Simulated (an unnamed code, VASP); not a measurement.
## AlN: VASP beside the unnamed code

```
Al N
1.0
     0.00000    2.03452    2.03452
     2.03452    0.00000    2.03452
     2.03452    2.03452    0.00000
Al N
1 1
Direct
  0.50000 0.50000 0.50000
  0.00000 0.00000 0.00000
```

Alike in both runs: task relaxation of cell and atoms; functional LDA; k mesh 8 × 8 × 8; occupations gaussian, width 0.1 eV; no spin polarisation.

```csv
,VASP,unnamed code
version,VASP 6.6.1,unnamed code
potentials or method,"VASP PAW LDA potentials, release 64 (Al, N), cutoff 600 eV","scalar-relativistic, plane waves, PAW"
valence electrons in the cell,8,8
```

|  | VASP | unnamed code | unnamed code less VASP |
| --- | --- | --- | --- |
| gap on the k mesh at the Fermi level, each at its own relaxed structure (eV) | 4.67 | 4.72 | +0.045 |
| relaxed volume (Å³/atom) | 8.08 | 8.05 | -0.028 |
| relaxed cell length with the largest relative difference (Å) | 2.838 | 2.835 | -0.0032 |

LDA's correlation is that of Perdew and Zunger in VASP and of Perdew and Wang (1992) in the unnamed code.

How long it took:

- unnamed code: 1.2 s of wall time on 4 threads of an Intel Xeon Platinum 8259CL (Skylake/Cascade Lake), started by `dft run input.yaml --threads 4 --pin off --max-ram 10240MiB --backend cpu --events-out ev --progress --plain --runs-dir out`.

Each run was timed once on a host shared with other jobs, which can slow it. The unnamed code's time covers its whole relaxation, of 4 steps. The unnamed code was a development build.
